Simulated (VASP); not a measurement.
A run of VASP 6.6.1:

Contents of INCAR:

```
SYSTEM = Nb
ALGO = Normal
EDIFF = 1E-6
ENCUT = 500
GGA = PS
GGA_COMPAT = .FALSE.
ISIF = 2
ISMEAR = 0
LASPH = .TRUE.
LCHARG = .FALSE.
LREAL = .FALSE.
LWAVE = .FALSE.
NBANDS = 12
NELM = 120
PREC = Accurate
SIGMA = 0.05
```

The input KPOINTS:

```
k-points
0
G
  18 18 18
  0 0 0
```

POSCAR

```
Nb
1.0
   -1.6359470266      1.6359470266      1.6359470266
    1.6359470266     -1.6359470266      1.6359470266
    1.6359470266      1.6359470266     -1.6359470266
Nb
1
Direct
    0.0000000000      0.0000000000      0.0000000000
```

Potentials or basis: VASP PAW PBE potentials, release 64 (Nb_sv).

The run is started by

```bash
$ cat potpaw_PBE.64/Nb_sv/POTCAR > POTCAR
$ mpirun -np 1 vasp_std > vasp.out
```

Hardware: 1 thread of Intel Xeon 8481C (shared host).

How long does it take, and how much memory?

Wall time 32 s on 1 thread of Intel Xeon 8481C (shared host), peak memory 0.16 GiB. Counts: scf iterations 12, k points 195.
